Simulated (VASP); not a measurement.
# Co (P6_3/mmc) in VASP: a series of runs

Co is run at these levels: PBE, PBEsol, RPBE+D3(BJ); tasks: single point.

All numbers are computed with VASP 6.6.1; they aren't measurements. Logs are shortened: lines on timing, memory, paths and dates and some standing lists are left out, and cuts for length are marked.

## Step 1: The cell of the first run

The structure is hexagonal, space group P6_3/mmc (No. 194). The conventional cell has a = 2.472 Å, b = 2.472 Å, c = 4.021 Å, α = 90.00°, β = 90.00°, γ = 120.00°. Co (site symmetry -6m2) has 12 Co at 2.47 Å within 3.3 Å.

## Step 2: Single point, PBE, collinear spin, ferromagnetic start

Input file INCAR:

```
SYSTEM = Co
PREC     = Accurate       ! precision mode
ENCUT    = 690            ! plane-wave cutoff, eV
EDIFF    = 1E-6           ! SCF threshold, eV
ISMEAR   = 0              ! smearing method
SIGMA    = 0.019000000000000003 ! smearing width, eV
LREAL    = .FALSE.        ! projectors in reciprocal space
LASPH    = .TRUE.         ! aspherical terms in the spheres
NELM     = 200            ! most SCF steps
ALGO     = Normal         ! electronic algorithm
ISIF     = 2              ! what is computed and relaxed
LWAVE    = .FALSE.        ! write WAVECAR
LCHARG   = .FALSE.        ! write CHGCAR
ISPIN    = 2              ! spin polarisation
MAGMOM   = 2 2            ! initial moments
LORBIT   = 11             ! projections on sites
LMAXMIX  = 4              ! l up to which the mixer works
GGA      = PE             ! functional
NBANDS   = 28             ! bands
GGA_COMPAT= .FALSE.
```

Input file KPOINTS:

```
Automatic mesh
0
G
  12 12 7
  0 0 0
```

Input file POSCAR:

```
Co
1.0
    2.4719999032      0.0000000000      0.0000000000
   -1.2359999516      2.1408147143      0.0000000000
    0.0000000000      0.0000000000      4.0211440800
Co
2
Direct
    0.6666666667      0.3333333333      0.7500000000
    0.3333333333      0.6666666667      0.2500000000
```

Potentials or basis: VASP PAW PBE potentials, release 64 (Co_sv).

Command:

```
> cat potpaw_PBE.64/Co_sv/POTCAR > POTCAR
> mpirun -np 1 vasp_std > vasp.out
```

OUTCAR:

```text
SYSTEM = Co
   PREC = Accurate
   ENCUT = 690
   EDIFF = 1E-6
   ISMEAR = 0
   LREAL = .FALSE.
   LASPH = .TRUE.
   NELM = 200
   ISIF = 2
   ISPIN = 2
   LORBIT = 11
   GGA = PE

 ion  position               nearest neighbor table
   1  0.667  0.333  0.750-   2 2.47   2 2.47   2 2.47   2 2.47   2 2.47   2 2.47
   2  0.333  0.667  0.250-   1 2.47   1 2.47   1 2.47   1 2.47   1 2.47   1 2.47

  LATTYP: Found a hexagonal cell.
 ALAT       =     2.4719999032
 C/A-ratio  =     1.6266764715

  Lattice vectors:

 A1 = (   2.4719999032,   0.0000000000,   0.0000000000)
 A2 = (  -1.2359999516,   2.1408147143,   0.0000000000)
 A3 = (   0.0000000000,   0.0000000000,   4.0211440800)

Analysis of symmetry for initial positions (statically):
=====================================================================
 Subroutine PRICEL returns:
 Original cell was already a primitive cell.

 Routine SETGRP: Setting up the symmetry group for a
 hexagonal supercell.

 Subroutine GETGRP returns: Found 24 space group operations
 (whereof 12 operations were pure point group operations)
 out of a pool of 24 trial point group operations.

The static configuration has the point symmetry D_3d.
 The point group associated with its full space group is D_6h.

Analysis of symmetry for dynamics (positions and initial velocities):
=====================================================================
 Subroutine PRICEL returns:
 Original cell was already a primitive cell.

 Routine SETGRP: Setting up the symmetry group for a
 hexagonal supercell.

 Subroutine GETGRP returns: Found 24 space group operations
 (whereof 12 operations were pure point group operations)
 out of a pool of 24 trial point group operations.

The dynamic configuration has the point symmetry D_3d.
 The point group associated with its full space group is D_6h.

Analysis of structural, dynamic, and magnetic symmetry:
=====================================================================
 Subroutine PRICEL returns:
 Original cell was already a primitive cell.

 Routine SETGRP: Setting up the symmetry group for a
 hexagonal supercell.

 Subroutine GETGRP returns: Found 24 space group operations
 (whereof 12 operations were pure point group operations)
 out of a pool of 24 trial point group operations.

The overall configuration has the point symmetry D_3d.
 The point group associated with its full space group is D_6h.

 Subroutine INISYM returns: Found 24 space group operations
 (whereof 12 operations are pure point group operations),
 and found     1 'primitive' translations

----------------------------------------------------------------------------------------

                                     Primitive cell

  volume of cell :      21.2803

  direct lattice vectors                    reciprocal lattice vectors
     2.471999903  0.000000000  0.000000000     0.404530760  0.233555943  0.000000000
    -1.235999952  2.140814714  0.000000000     0.000000000  0.467111887  0.000000000
     0.000000000  0.000000000  4.021144080     0.000000000  0.000000000  0.248685444

  length of vectors
     2.471999903  2.471999903  4.021144080     0.467111887  0.467111887  0.248685444

  position of ions in fractional coordinates (direct lattice)
     0.666666667  0.333333333  0.750000000
     0.333333333  0.666666667  0.250000000

  ion indices of the primitive-cell ions
   primitive index   ion index
                 1           1
                 2           2

----------------------------------------------------------------------------------------

 KPOINTS: Automatic mesh

Automatic generation of k-mesh.
 Grid dimensions read from file:
 generate k-points for:   12   12    7

 Generating k-lattice:

  Cartesian coordinates                     Fractional coordinates (reciprocal lattice)
     0.033710897  0.019462995  0.000000000     0.083333333 -0.000000000  0.000000000
     0.000000000  0.038925991  0.000000000     0.000000000  0.083333333  0.000000000
     0.000000000  0.000000000  0.035526492     0.000000000  0.000000000  0.142857143

  Length of vectors
     0.038925991  0.038925991  0.035526492

  Shift w.r.t. Gamma in fractional coordinates (k-lattice)
     0.000000000  0.000000000  0.000000000

 Subroutine IBZKPT returns following result:
 ===========================================

 Found     76 irreducible k-points:

 Following reciprocal coordinates:
            Coordinates               Weight
  0.000000  0.000000  0.000000      1.000000
  0.083333  0.000000  0.000000      6.000000
  0.166667  0.000000  0.000000      6.000000
  0.250000  0.000000  0.000000      6.000000
  0.333333  0.000000  0.000000      6.000000
  0.416667  0.000000  0.000000      6.000000
[... 16 lines left out ...]
  0.250000  0.000000  0.142857     12.000000
  0.333333  0.000000  0.142857     12.000000
 [... further k-points ...]
   k-points           NKPTS =     76   k-points in BZ     NKDIM =     76   number of bands    NBANDS=     28
   number of dos      NEDOS =    301   number of ions     NIONS =      2
   total plane-waves  NPLWV =  20736
   dimension x,y,z NGX =    24 NGY =   24 NGZ =   36
   dimension x,y,z NGXF=    48 NGYF=   48 NGZF=   72
   ions per type =               2
   NGX,Y,Z   is equivalent  to a cutoff of  16.14, 16.14, 14.88 a.u.
   NGXF,Y,Z  is equivalent  to a cutoff of  32.28, 32.28, 29.77 a.u.
 SYSTEM =  Co
   PREC   = accura    normal or accurate (medium, high low for compatibility)
   ISTART =      0    job   : 0-new  1-cont  2-samecut
   ICHARG =      2    charge: 1-file 2-atom 10-const
   ISPIN  =      2    spin polarized calculation?
   LNONCOLLINEAR =      F non collinear calculations
   LSORBIT =      F    spin-orbit coupling
   LASPH  =      T    aspherical Exc in radial PAW
   ENCUT  =  690.0 eV  50.71 Ry    7.12 a.u.   5.29  5.29  8.61*2*pi/ulx,y,z
   NELM   =    200;   NELMIN=  2; NELMDL= -5     # of ELM steps
   EDIFF  = 0.1E-05   stopping-criterion for ELM
   LREAL  =      F    real-space projection
   EDIFFG = 0.1E-04   stopping-criterion for IOM
   NSW    =      0    number of steps for IOM
   IBRION =     -1    ionic relax: 0-MD 1-quasi-New 2-CG
   NFREE  =      0    steps in history (QN), initial steepest desc. (CG)
   ISIF   =      2    stress and relaxation
   ISYM   =      2    0-nonsym 1-usesym 2-fastsym
   POTIM  = 0.5000    time-step for ionic-motion
   TEBEG  =    0.0;   TEEND  =   0.0 temperature during run
   PSTRESS=    0.0 pullay stress
   NELECT =      34.0000    total number of electrons
   NUPDOWN=      -1.0000    fix difference up-down
   EMIN   =  10.00;   EMAX   =-10.00  energy-range for DOS
   EFERMI =   0.00;   METHOD = LEGACY
   ISMEAR =     0;   SIGMA  =   0.02  broadening in eV -4-tet -1-fermi 0-gaus
   EFERMI_NEDOS =   21; number of points for ismear=-14 and -15
   IALGO  =     38    algorithm
   IMIX   =      4    mixing-type and parameters
     AMIX     =   0.40;   BMIX     =  1.00
     AMIX_MAG =   1.60;   BMIX_MAG =  1.00
  volume/ion in A,a.u.               =      10.64        71.80
  Fermi-wavevector in a.u.,A,eV,Ry     =   1.913854  3.616659 49.835912  3.662836
  Thomas-Fermi vector in A             =   2.949907
   LORBIT       =     11    0 simple, 1 ext, 2 COOP (PROOUT), +10 PAW based schemes
   GGA     = PE    functional components
   LHFCALC =     F    Hartree Fock is set to
   AEXX    =    0.0000 exact exchange contribution
   IVDW    =     0    specifies the selected vdW correction
   LEPSILON=     F    determine dielectric tensor
   LRPA    =     F    only Hartree local field effects (RPA)
 spin polarized calculation
 Gauss-broadening in eV      SIGMA  =   0.02
  energy-cutoff  :      690.00
  volume of cell :       21.28
 maximum number of plane-waves:       890
 NGX is ok and might be reduce to    24

 number of electron      34.0000034 magnetization       3.2166320

 Free energy of the ion-electron system (eV)
  ---------------------------------------------------
  ext. energy  EPLUGINS =         0.00000000
  ---------------------------------------------------
  free energy    TOTEN  =       -14.23387522 eV

  energy without entropy =      -14.23352736  energy(sigma->0) =      -14.23370129

 E-fermi :  12.3234     XC(G=0): -14.0265

 val. band max:       12.3199327605   @ k =   0.0000   0.0000   0.1429
 cond. band min:      12.3334951680   @ k =   0.2500   0.0000   0.0000
 fundamental gap:      0.0135624075
 Fermi energy:        12.3234167823

 spin component 1

 k-point     1 :       0.0000    0.0000    0.0000
  band No.  band energies     occupation
      1     -83.7662      1.00000
      2     -83.7061      1.00000
      3     -47.1636      1.00000
      4     -46.8653      1.00000
      5     -46.8653      1.00000
      6     -46.8173      1.00000
[... 20 lines left out ...]
     27      38.4235      0.00000
     28      38.4235      0.00000
[... 683 lines left out ...]
 k-point    24 :       0.3333    0.0000    0.1429
  band No.  band energies     occupation
      1     -83.7228      1.00000
      2     -83.6917      1.00000
      3     -47.0897      1.00000
      4     -47.0297      1.00000
      5     -47.0109      1.00000
      6     -46.9210      1.00000
[... 20 lines left out ...]
     27      35.6522      0.00000
     28      37.2137      0.00000

 [... further k-points ...]

 spin component 2

 k-point     1 :       0.0000    0.0000    0.0000
  band No.  band energies     occupation
      1     -81.7084      1.00000
      2     -81.6439      1.00000
      3     -45.1788      1.00000
      4     -44.8524      1.00000
      5     -44.8524      1.00000
      6     -44.8017      1.00000
[... 20 lines left out ...]
     27      38.7593      0.00000
     28      38.7593      0.00000
[... 683 lines left out ...]
 k-point    24 :       0.3333    0.0000    0.1429
  band No.  band energies     occupation
      1     -81.6618      1.00000
      2     -81.6284      1.00000
      3     -45.0975      1.00000
      4     -45.0323      1.00000
      5     -45.0111      1.00000
      6     -44.9127      1.00000
[... 20 lines left out ...]
     27      36.0012      0.00000
     28      37.5760      0.00000

 [... further k-points ...]

------------------------ aborting loop because EDIFF is reached ----------------------------------------

  FORCE on cell =-STRESS in cart. coord.  units (eV):
  Direction    XX          YY          ZZ          XY          YZ          ZX
  --------------------------------------------------------------------------------------
  -------------------------------------------------------------------------------------
  Total        0.5992927      0.5992927      0.1522556     -0.0000000      0.0000000     -0.0000000
  in kB       45.1203419     45.1203419     11.4632202     -0.0000000      0.0000000     -0.0000000
  external PRESSURE =      33.9013013 kB  Pullay stress =       0.0000000 kB

 VOLUME and BASIS-vectors are now :
 -----------------------------------------------------------------------------
  energy-cutoff  :      690.00
  volume of cell :       21.28
      direct lattice vectors                 reciprocal lattice vectors
     2.471999903  0.000000000  0.000000000     0.404530760  0.233555943  0.000000000
    -1.235999952  2.140814714  0.000000000     0.000000000  0.467111887  0.000000000
     0.000000000  0.000000000  4.021144080     0.000000000  0.000000000  0.248685444

 POSITION                                       TOTAL-FORCE (eV/Angst)
 -----------------------------------------------------------------------------------
      1.23600      0.71360      3.01586        -0.000000     -0.000000      0.000000
     -0.00000      1.42721      1.00529         0.000000      0.000000      0.000000
 -----------------------------------------------------------------------------------
    total drift:                               -0.000000      0.000000     -0.000000

  FREE ENERGIE OF THE ION-ELECTRON SYSTEM (eV)
  ---------------------------------------------------
  free  energy   TOTEN  =       -14.2338752206 eV

  energy  without entropy=      -14.2335273580  energy(sigma->0) =      -14.23370129

 total charge

# of ion       s       p       d       tot
------------------------------------------
    1        2.250   6.125   6.698  15.073
    2        2.250   6.125   6.698  15.073
--------------------------------------------------
tot          4.500  12.250  13.396  30.146

 magnetization (x)

# of ion       s       p       d       tot
------------------------------------------
    1       -0.004  -0.014   1.695   1.676
    2       -0.004  -0.014   1.695   1.676
--------------------------------------------------
tot         -0.009  -0.028   3.389   3.352
```

Run time: 2 min. Hardware: 1 thread of AMD EPYC 7R13 (Zen 3), shared host; peak memory 0.19 GiB.

What came out:

```
Free energy                                           : -14.2339 eV
Pressure                                              : 3.4 GPa
Net moment                                            : 3.22 μB per cell
Site moments                                          : Co +1.68 μB
Valence electrons inside the program's atomic spheres : Co 15.07
```

Levels at points of the mesh, in eV from the Fermi level:
Spin up:
| k point | band 15 | band 16 | band 17 | band 18 | band 19 | band 20 | band 21 | band 22 | band 23 | band 24 |
| --- | --- | --- | --- | --- | --- | --- | --- | --- | --- | --- |
| (0.00, 0.00, 0.00) | -2.30 | -1.91 | -1.91 | -0.79 | -0.79 | -0.23 | 6.41 | 22.07 | 24.82 | 24.82 |
| (0.50, 0.00, 0.00) | -2.22 | -0.64 | -0.57 | -0.49 | 1.34 | 3.40 | 9.74 | 10.41 | 12.82 | 14.10 |
Spin down:
```tsv
k point	band 11	band 12	band 13	band 14	band 15	band 16	band 17	band 18	band 19	band 20
(0.00, 0.00, 0.00)	-1.04	-0.97	-0.97	-0.60	-0.60	-0.30	-0.14	-0.14	1.10	1.10
(0.50, 0.00, 0.00)	-3.36	-1.92	-1.12	-1.09	-0.65	1.26	1.36	1.43	2.62	4.40
```

Caveat: the cell stands under pressure.

(Continued in part 2 of 2.)
